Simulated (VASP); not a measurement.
HoAlTe3: single point with PBE

HoAlTe3:

```
Ho Al Te
1.0
     3.59137    2.07348    4.24765
    -3.59137    2.07348    4.24765
     0.00000   -4.14696    4.24765
Ho Al Te
1 1 3
Cartesian
  0.0000 0.0000 0.0000
  0.0000 0.0000 6.3715
  0.0000 -2.0735 2.1238
  1.7957 1.0367 2.1238
  -1.7957 1.0367 2.1238
```

- Program: VASP 6.6.1
- Task: single point
- Functional: PBE
- Potentials or basis: VASP PAW PBE potentials, release 64 (Ho, Al, Te)
- Cutoff: 690 eV
- k mesh: 6 × 6 × 6
- Occupations: gaussian, width 0.1 eV
- Spin: no spin polarisation

* Pressure: -0.2 GPa
* Band gap on the k mesh: zero (bands 21 and 22 overlap by 0.06 eV)

Stress tensor (GPa, compression positive):
```
-1.00  0.00  0.00
 0.00 -1.00  0.00
 0.00  0.00  1.45
```

Levels at points of the mesh, in eV from the Fermi level:
```
           k point  band 18  band 19  band 20  band 21  band 22  band 23  band 24  band 25
(0.00, 0.00, 0.00)    -0.06    -0.03    -0.03     0.01     0.53     2.11     1.17     1.17
(0.50, 0.00, 0.00)    -0.09    -0.09    -0.06    -0.02     0.00     0.10     0.86     1.16
(0.50, 0.50, 0.00)    -0.12    -0.11    -0.09    -0.07    -0.04     0.02     0.87     1.66
(0.50, 0.50, 0.50)    -0.12    -0.12    -0.07    -0.05     0.65     0.84     0.84     2.35
```

It took 7.5 min on 4 MPI ranks on AMD EPYC 7R13 Processor (Zen 3), with other jobs on the host, peak memory 0.82 GiB a rank.

Caveat: spin-orbit coupling is left out, which moves the levels of the heavy elements; semilocal functionals describe open f shells poorly, which spoils levels, moments and volumes. Spin polarisation is off, so any magnetic state and its effect on volume and gap are missing.
